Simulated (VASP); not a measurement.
# Lu (Im-3m) in VASP: further runs

Lu is run at these levels: r2SCAN; tasks: single point, relaxation of cell and atoms.

All numbers are computed with VASP 6.6.1; they aren't measurements. Logs are shortened: lines on timing, memory, paths and dates and some standing lists are left out, and cuts for length are marked.

## Step 1: The cell of the first run

Symmetry: Im-3m, No. 229, cubic system. The conventional cell has a = 3.900 Å, b = 3.900 Å, c = 3.900 Å, α = 90.00°, β = 90.00°, γ = 90.00°. Within 4.4 Å of Lu (site symmetry m-3m) lie 14 Lu at 3.38 to 3.90 Å.

This isn't the form of Lu at room conditions, which is hcp.

## Step 2: Single point, r2SCAN

Input file POSCAR:

```
Lu
1.0
    3.9003610286      0.0000000000      0.0000000000
    0.0000000000      3.9003610286      0.0000000000
    0.0000000000      0.0000000000      3.9003610286
Lu
2
Direct
    0.0000000000      0.0000000000      0.0000000000
    0.5000000000      0.5000000000      0.5000000000
```

Input file INCAR.step1:

```
PREC     = Accurate       # precision mode
ENCUT    = 520            # plane-wave cutoff, eV
ISMEAR   = -1             # smearing method
SIGMA    = 0.1            # smearing width, eV
LREAL    = F              # projectors in reciprocal space
LASPH    = T              # aspherical terms in the spheres
NELM     = 60             # most SCF steps
NBANDS   = 32             # bands
GGA      = PE             # functional
ALGO     = Normal         # electronic algorithm
EDIFF    = 1E-4           # SCF threshold, eV
LWAVE    = T              # write WAVECAR
LCHARG   = F              # write CHGCAR
```

Input file INCAR.step2:

```
PREC     = Accurate       # precision mode
ENCUT    = 520            # plane-wave cutoff, eV
EDIFF    = 1E-6           # SCF threshold, eV
ISMEAR   = -1             # smearing method
SIGMA    = 0.1            # smearing width, eV
LREAL    = F              # projectors in reciprocal space
LASPH    = T              # aspherical terms in the spheres
NELM     = 60             # most SCF steps
ALGO     = Normal         # electronic algorithm
ISIF     = 2              # what is computed and relaxed
LWAVE    = F              # write WAVECAR
LCHARG   = F              # write CHGCAR
METAGGA  = R2SCAN         # meta-GGA
LMIXTAU  = T            
NBANDS   = 32             # bands
ISTART   = 1
```

Input file KPOINTS:

```
regular mesh
0
Gamma
  6 6 6
```

Potentials or basis: VASP PAW PBE potentials, release 64 (Lu).

The run is started by

```console
> cat potpaw_PBE.64/Lu/POTCAR > POTCAR
> cp INCAR.step1 INCAR
> mpirun -np 1 vasp_std > vasp.out
> cp INCAR.step2 INCAR
> mpirun -np 1 vasp_std > vasp.out
```

OUTCAR:

```text
PREC = Accurate
   ENCUT = 520
   EDIFF = 1E-6
   ISMEAR = -1
   LREAL = F
   LASPH = T
   NELM = 60
   ISIF = 2
   METAGGA = R2SCAN
   ISTART = 1

 ion  position               nearest neighbor table
   1  0.000  0.000  0.000-   2 3.38   2 3.38   2 3.38   2 3.38   2 3.38   2 3.38   2 3.38   2 3.38

   2  0.500  0.500  0.500-   1 3.38   1 3.38   1 3.38   1 3.38   1 3.38   1 3.38   1 3.38   1 3.38

  LATTYP: Found a simple cubic cell.
 ALAT       =     3.9003610286

  Lattice vectors:

 A1 = (   3.9003610286,   0.0000000000,   0.0000000000)
 A2 = (   0.0000000000,   3.9003610286,   0.0000000000)
 A3 = (   0.0000000000,   0.0000000000,   3.9003610286)

Analysis of symmetry for initial positions (statically):
=====================================================================
 Subroutine PRICEL returns following result:

  LATTYP: Found a body centered cubic cell.
 ALAT       =     3.9003610286

  Lattice vectors:

 A1 = (   1.9501805143,   1.9501805143,  -1.9501805143)
 A2 = (  -1.9501805143,   1.9501805143,   1.9501805143)
 A3 = (   1.9501805143,  -1.9501805143,   1.9501805143)

   2 primitive cells build up your supercell.

 Routine SETGRP: Setting up the symmetry group for a
 simple cubic supercell.

 Subroutine GETGRP returns: Found 48 space group operations
 (whereof 48 operations were pure point group operations)
 out of a pool of 48 trial point group operations.

The static configuration has the point symmetry O_h .

Analysis of symmetry for dynamics (positions and initial velocities):
=====================================================================
 Subroutine PRICEL returns following result:

  LATTYP: Found a body centered cubic cell.
 ALAT       =     3.9003610286

  Lattice vectors:

 A1 = (   1.9501805143,   1.9501805143,  -1.9501805143)
 A2 = (  -1.9501805143,   1.9501805143,   1.9501805143)
 A3 = (   1.9501805143,  -1.9501805143,   1.9501805143)

   2 primitive cells build up your supercell.

 Routine SETGRP: Setting up the symmetry group for a
 simple cubic supercell.

 Subroutine GETGRP returns: Found 48 space group operations
 (whereof 48 operations were pure point group operations)
 out of a pool of 48 trial point group operations.

The dynamic configuration has the point symmetry O_h .

 Subroutine INISYM returns: Found 48 space group operations
 (whereof 48 operations are pure point group operations),
 and found     2 'primitive' translations

----------------------------------------------------------------------------------------

                                     Primitive cell

  volume of cell :      29.6677

  direct lattice vectors                    reciprocal lattice vectors
     1.950180514  1.950180514 -1.950180514     0.256386522  0.256386522  0.000000000
    -1.950180514  1.950180514  1.950180514    -0.000000000  0.256386522  0.256386522
     1.950180514 -1.950180514  1.950180514     0.256386522  0.000000000  0.256386522

  length of vectors
     3.377811735  3.377811735  3.377811735     0.362585297  0.362585297  0.362585297

  position of ions in fractional coordinates (direct lattice)
     0.000000000  0.000000000  0.000000000

  ion indices of the primitive-cell ions
   primitive index   ion index
                 1           1

----------------------------------------------------------------------------------------

 KPOINTS: regular mesh

Automatic generation of k-mesh.
 Grid dimensions read from file:
 generate k-points for:    6    6    6

 Generating k-lattice:

  Cartesian coordinates                     Fractional coordinates (reciprocal lattice)
     0.042731087  0.000000000  0.000000000     0.166666667  0.000000000  0.000000000
     0.000000000  0.042731087  0.000000000     0.000000000  0.166666667  0.000000000
     0.000000000  0.000000000  0.042731087     0.000000000  0.000000000  0.166666667

  Length of vectors
     0.042731087  0.042731087  0.042731087

  Shift w.r.t. Gamma in fractional coordinates (k-lattice)
     0.000000000  0.000000000  0.000000000

 Subroutine IBZKPT returns following result:
 ===========================================

 Found     20 irreducible k-points:

 Following reciprocal coordinates:
            Coordinates               Weight
  0.000000  0.000000  0.000000      1.000000
  0.166667  0.000000  0.000000      6.000000
  0.333333  0.000000  0.000000      6.000000
  0.500000  0.000000  0.000000      3.000000
  0.166667  0.166667  0.000000     12.000000
  0.333333  0.166667  0.000000     24.000000
[... 12 lines left out ...]
  0.500000  0.500000  0.333333      6.000000
  0.500000  0.500000  0.500000      1.000000
   k-points           NKPTS =     20   k-points in BZ     NKDIM =     20   number of bands    NBANDS=     32
   number of dos      NEDOS =    301   number of ions     NIONS =      2
   total plane-waves  NPLWV =  27000
   dimension x,y,z NGX =    30 NGY =   30 NGZ =   30
   dimension x,y,z NGXF=    60 NGYF=   60 NGZF=   60
   ions per type =               2
   NGX,Y,Z   is equivalent  to a cutoff of  12.79, 12.79, 12.79 a.u.
   NGXF,Y,Z  is equivalent  to a cutoff of  25.57, 25.57, 25.57 a.u.
 SYSTEM =  unknown system
   PREC   = accura    normal or accurate (medium, high low for compatibility)
   ISTART =      1    job   : 0-new  1-cont  2-samecut
   ICHARG =      0    charge: 1-file 2-atom 10-const
   ISPIN  =      1    spin polarized calculation?
   LNONCOLLINEAR =      F non collinear calculations
   LSORBIT =      F    spin-orbit coupling
   LASPH  =      T    aspherical Exc in radial PAW
   ENCUT  =  520.0 eV  38.22 Ry    6.18 a.u.   7.25  7.25  7.25*2*pi/ulx,y,z
   NELM   =     60;   NELMIN=  2; NELMDL=  0     # of ELM steps
   EDIFF  = 0.1E-05   stopping-criterion for ELM
   LREAL  =      F    real-space projection
   EDIFFG = 0.1E-04   stopping-criterion for IOM
   NSW    =      0    number of steps for IOM
   IBRION =     -1    ionic relax: 0-MD 1-quasi-New 2-CG
   NFREE  =      0    steps in history (QN), initial steepest desc. (CG)
   ISIF   =      2    stress and relaxation
   ISYM   =      2    0-nonsym 1-usesym 2-fastsym
   POTIM  = 0.5000    time-step for ionic-motion
   TEBEG  =    0.0;   TEEND  =   0.0 temperature during run
   PSTRESS=    0.0 pullay stress
   NELECT =      50.0000    total number of electrons
   NUPDOWN=      -1.0000    fix difference up-down
   EMIN   =  10.00;   EMAX   =-10.00  energy-range for DOS
   EFERMI =   0.00;   METHOD = LEGACY
   ISMEAR =    -1;   SIGMA  =   0.10  broadening in eV -4-tet -1-fermi 0-gaus
   EFERMI_NEDOS =   21; number of points for ismear=-14 and -15
   IALGO  =     38    algorithm
   IMIX   =      4    mixing-type and parameters
     AMIX     =   0.40;   BMIX     =  1.00
     AMIX_MAG =   1.60;   BMIX_MAG =  1.00
  volume/ion in A,a.u.               =      29.67       200.21
  Fermi-wavevector in a.u.,A,eV,Ry     =   1.546299  2.922081 32.532065  2.391039
  Thomas-Fermi vector in A             =   2.651555
   LORBIT       =      0    0 simple, 1 ext, 2 COOP (PROOUT), +10 PAW based schemes
   METAGGA = R2SCAN    functional components
   LHFCALC =     F    Hartree Fock is set to
   AEXX    =    0.0000 exact exchange contribution
   IVDW    =     0    specifies the selected vdW correction
   LEPSILON=     F    determine dielectric tensor
   LRPA    =     F    only Hartree local field effects (RPA)
 non-spin polarized calculation
  energy-cutoff  :      520.00
  volume of cell :       59.34
 maximum number of plane-waves:      1628
 NGX is ok and might be reduce to    30

 number of electron      49.9999985 magnetization

 Free energy of the ion-electron system (eV)
  ---------------------------------------------------
  ext. energy  EPLUGINS =         0.00000000
  ---------------------------------------------------
  free energy    TOTEN  =       -75.97389597 eV

  energy without entropy =      -75.85556673  energy(sigma->0) =      -75.91473135

 E-fermi :   2.2520     XC(G=0): -11.5027

 val. band max:        2.2171799857   @ k =   0.5000   0.5000   0.3333
 cond. band min:       2.2659464278   @ k =   0.5000   0.3333   0.1667
 fundamental gap:      0.0487664421
 Fermi energy:         2.2519663074

 k-point     1 :       0.0000    0.0000    0.0000
  band No.  band energies     occupation
      1     -55.9145      2.00000
      2     -55.8596      2.00000
      3     -26.0078      2.00000
      4     -26.0078      2.00000
      5     -26.0078      2.00000
      6     -25.6788      2.00000
[... 24 lines left out ...]
     31       8.1599      0.00000
     32       8.1599      0.00000

 k-point     2 :       0.1667    0.0000    0.0000
  band No.  band energies     occupation
      1     -55.9103      2.00000
      2     -55.8628      2.00000
      3     -26.0067      2.00000
      4     -25.9846      2.00000
      5     -25.9846      2.00000
      6     -25.7231      2.00000
[... 24 lines left out ...]
     31       6.6456      0.00000
     32       7.0786      0.00000

 k-point     3 :       0.3333    0.0000    0.0000
  band No.  band energies     occupation
      1     -55.8993      2.00000
      2     -55.8719      2.00000
      3     -25.9889      2.00000
      4     -25.9222      2.00000
      5     -25.9222      2.00000
      6     -25.8266      2.00000
[... 24 lines left out ...]
     31       5.5257      0.00000
     32       6.4132      0.00000

 k-point     4 :       0.5000    0.0000    0.0000
  band No.  band energies     occupation
      1     -55.8852      2.00000
      2     -55.8852      2.00000
      3     -25.9290      2.00000
      4     -25.9290      2.00000
      5     -25.8387      2.00000
      6     -25.8387      2.00000
[... 514 lines left out ...]
     31       7.5076      0.00000
     32       7.5076      0.00000

 k-point    19 :       0.5000    0.5000    0.3333
  band No.  band energies     occupation
      1     -55.8818      2.00000
      2     -55.8818      2.00000
      3     -26.0304      2.00000
      4     -26.0304      2.00000
      5     -25.8920      2.00000
      6     -25.8920      2.00000
[... 24 lines left out ...]
     31       7.7191      0.00000
     32       7.7191      0.00000

 k-point    20 :       0.5000    0.5000    0.5000
  band No.  band energies     occupation
      1     -55.8813      2.00000
      2     -55.8813      2.00000
      3     -25.9121      2.00000
      4     -25.9121      2.00000
      5     -25.9121      2.00000
      6     -25.9121      2.00000
[... 24 lines left out ...]
     31       7.7547      0.00000
     32       7.7547      0.00000

------------------------ aborting loop because EDIFF is reached ----------------------------------------

  FORCE on cell =-STRESS in cart. coord.  units (eV):
  Direction    XX          YY          ZZ          XY          YZ          ZX
  --------------------------------------------------------------------------------------
  -------------------------------------------------------------------------------------
  Total        0.1634306      0.1634306      0.1634306     -0.0000000     -0.0000000     -0.0000000
  in kB        4.4129560      4.4129560      4.4129560     -0.0000000     -0.0000000     -0.0000000
  external PRESSURE =       4.4129560 kB  Pullay stress =       0.0000000 kB

 VOLUME and BASIS-vectors are now :
 -----------------------------------------------------------------------------
  energy-cutoff  :      520.00
  volume of cell :       59.34
      direct lattice vectors                 reciprocal lattice vectors
     3.900361029  0.000000000  0.000000000     0.256386522  0.000000000  0.000000000
     0.000000000  3.900361029  0.000000000     0.000000000  0.256386522  0.000000000
     0.000000000  0.000000000  3.900361029     0.000000000  0.000000000  0.256386522

 POSITION                                       TOTAL-FORCE (eV/Angst)
 -----------------------------------------------------------------------------------
      0.00000      0.00000      0.00000         0.000000      0.000000      0.000000
      1.95018      1.95018      1.95018        -0.000000     -0.000000     -0.000000
 -----------------------------------------------------------------------------------
    total drift:                                0.000000      0.000000      0.000000

  FREE ENERGIE OF THE ION-ELECTRON SYSTEM (eV)
  ---------------------------------------------------
  free  energy   TOTEN  =       -75.9738959701 eV

  energy  without entropy=      -75.8555667300  energy(sigma->0) =      -75.91473135
```

Wall time 94 s (1 thread of Intel Xeon Platinum 8488C (Sapphire Rapids), shared host); peak memory 0.19 GiB.

What came out:

```
Free energy            : -75.9739 eV
Pressure               : 0.4 GPa
Band gap on the k mesh : zero (bands 25 and 26 overlap by 1.01 eV)
```

Levels at points of the mesh, in eV from the Fermi level:
```
           k point  band 21  band 22  band 23  band 24  band 25  band 26  band 27  band 28  band 29  band 30
(0.00, 0.00, 0.00)    -5.31    -5.31    -5.30    -1.58    -1.58     2.44     2.44     2.44     4.59     4.59
(0.50, 0.00, 0.00)    -5.33    -5.33    -3.23    -3.23     0.68     0.68     2.36     2.36     2.36     2.36
(0.50, 0.50, 0.00)    -5.31    -5.31    -2.53    -2.53     0.28     0.28     0.59     0.59     4.42     4.42
(0.50, 0.50, 0.50)    -5.34    -5.34    -0.24    -0.24    -0.24    -0.24    -0.24    -0.24     4.75     4.75
```

Caveat: the PAW data sets were made with another functional, which shifts forces and pressure a little; spin-orbit coupling is left out, which moves the levels of the heavy elements.

(Continued in part 2 of 2.)

The gap in the log of VASP goes by the Fermi energy; the results here count the filled bands.